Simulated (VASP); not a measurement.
Set up this calculation in VASP 6.6.1, as the native input.

- Task: single point
- Functional: PBE
- Potentials or basis: VASP PAW PBE potentials, release 64 (In_d)
- Cutoff: 520 eV
- k mesh: 15 × 15 × 15
- Occupations: fermi-dirac, width 0.05 eV
- Spin: no spin polarisation
- Dipole correction: no
- Further INCAR settings: ALGO = Normal; EDIFF = 1e-06; NBANDS = 12

The structure of In lies in POSCAR:

```
In
1.0
    0.0000000000      2.4348932417      2.4348932417
    2.4348932417      0.0000000000      2.4348932417
    2.4348932417      2.4348932417      0.0000000000
In
1
Direct
    0.0000000000      0.0000000000      0.0000000000
```

This cell differs from its parent crystal: volume scaled by 1.05.

The input as run:

INCAR

```
SYSTEM = In
PREC = Accurate
ENCUT = 520
EDIFF = 1E-6
ISMEAR = -1
SIGMA = 0.05
LREAL = .False.
LASPH = .True.
NELM = 100
ALGO = Normal
ISIF = 2
LWAVE = .False.
LCHARG = .False.
GGA = PE
NBANDS = 12
```

KPOINTS

```
regular mesh
0
Gamma
  15 15 15
  0 0 0
```

Potentials or basis: VASP PAW PBE potentials, release 64 (In_d).

The run is started by

```sh
$ cat potpaw_PBE.64/In_d/POTCAR > POTCAR
$ mpirun -np 1 vasp_std > vasp.out
```

Results of the run:

- Pressure: -1.5 GPa

Run time: 52 s on 1 thread of Intel(R) Xeon(R) Platinum 8259CL CPU @ 2.50GHz (Skylake/Cascade Lake) (shared host), peak memory 0.18 GiB.
